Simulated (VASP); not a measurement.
Input of a VASP 6.6.1 run:

Contents of POSCAR:

```
H
1.0
   -1.7075533014      1.7075533014      2.1397219584
    1.7075533014     -1.7075533014      2.1397219584
    1.7075533014      1.7075533014     -2.1397219584
H
2
Direct
    0.8952883871      0.8952883871      0.0000000000
    0.1047116129      0.1047116129      0.0000000000
```

File INCAR.step1:

```
ALGO     = Normal         # electronic algorithm
EDIFF    = 1E-5           # SCF threshold, eV
ENCUT    = 550            # plane-wave cutoff, eV
GGA      = PE             # functional
GGA_COMPAT= False        
ISMEAR   = 0              # smearing method
LASPH    = True           # aspherical terms in the spheres
LCHARG   = False          # write CHGCAR
LREAL    = False          # projectors in reciprocal space
LWAVE    = True           # write WAVECAR
NBANDS   = 8              # bands
NELM     = 120            # most SCF steps
PREC     = Accurate       # precision mode
SIGMA    = 0.02           # smearing width, eV
```

File INCAR.step2:

```
ALGO     = Normal         # electronic algorithm
EDIFF    = 1E-6           # SCF threshold, eV
ENCUT    = 550            # plane-wave cutoff, eV
GGA_COMPAT= False        
ISIF     = 2              # what is computed and relaxed
ISMEAR   = 0              # smearing method
ISTART   = 1            
LASPH    = True           # aspherical terms in the spheres
LCHARG   = False          # write CHGCAR
LMIXTAU  = True         
LREAL    = False          # projectors in reciprocal space
LWAVE    = False          # write WAVECAR
METAGGA  = R2SCAN         # meta-GGA
NBANDS   = 8              # bands
NELM     = 120            # most SCF steps
PREC     = Accurate       # precision mode
SIGMA    = 0.02           # smearing width, eV
```

The input KPOINTS:

```
k-points
0
Gamma
  10 10 10
```

Potentials or basis: VASP PAW PBE potentials, release 64 (H).

Run with:

```console
$ cat potpaw_PBE.64/H/POTCAR > POTCAR
$ cp INCAR.step1 INCAR
$ mpirun -np 1 vasp_std > vasp.out
$ cp INCAR.step2 INCAR
$ mpirun -np 1 vasp_std > vasp.out
```

(1) Estimate the band gap on the k mesh.

(2) What does it give for the pressure?

Results:

(1) 8.02 eV (least direct gap 8.54 eV).

(2) -6.7 GPa.

Caveat: the cell differs from its parent crystal (strained); the stress differs along the axes, from -20 to 0 GPa; the PAW data sets were made with another functional, which shifts forces and pressure a little.

The r2SCAN single point behind this (2 atoms in its input) needed 58 s of wall time on one MPI rank of Intel Xeon 8481C. The host was shared with other jobs, which can slow a run.
